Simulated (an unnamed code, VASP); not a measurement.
**HfO2 in VASP and in the unnamed code**

```
CELL_PARAMETERS angstrom
5.15010 0.00000 0.00000
0.00000 5.18520 0.00000
-0.83085 0.00000 5.27679
ATOMIC_POSITIONS crystal
Hf 0.28000 0.04920 0.21700
Hf 0.72000 0.54920 0.28300
Hf 0.72000 0.95080 0.78300
Hf 0.28000 0.45080 0.71700
O 0.06930 0.32650 0.34290
O 0.93070 0.82650 0.15710
O 0.93070 0.67350 0.65710
O 0.06930 0.17350 0.84290
O 0.46070 0.74890 0.48880
O 0.53930 0.24890 0.01120
O 0.53930 0.25110 0.51120
O 0.46070 0.75110 0.98880
```

Alike in both runs: task relaxation of the atoms; functional PBE; k mesh 5 × 5 × 5; occupations fermi-dirac, width 0.02 eV; no spin polarisation.

|  | VASP | unnamed code |
| --- | --- | --- |
| version | VASP 6.6.1 | unnamed code |
| potentials or method | VASP PAW PBE potentials, release 64 (Hf_pv, O) | plane-wave PAW, scalar-relativistic |
| plane-wave cutoff (eV) | 520 | 420 |
| valence electrons in the cell | 88 | 152 |

```tsv
	VASP	unnamed code	unnamed code less VASP
gap on the k mesh at the Fermi level, each at its own relaxed structure (eV)	4.11	4.13	+0.023
```

VASP's potentials hold 88 valence electrons a cell and the unnamed code's 152, so a difference there can come from the potentials and not from the codes. The unnamed code's warnings: stress scf threshold loose.

Neither program's run includes spin-orbit coupling.

Run times:

- unnamed code: 71 s of wall time on 1 thread of an AMD EPYC 9R14 (Zen 4), started by `dft run input.yaml --threads 1 --pin off --max-ram 3072MiB --backend cpu --events-out ev --progress --plain --runs-dir out`.

Each time is that of a single run on a shared host, so it is rough. The unnamed code's time covers its whole relaxation, of 6 steps. The unnamed code was a development build. These times show the scale of the cost.
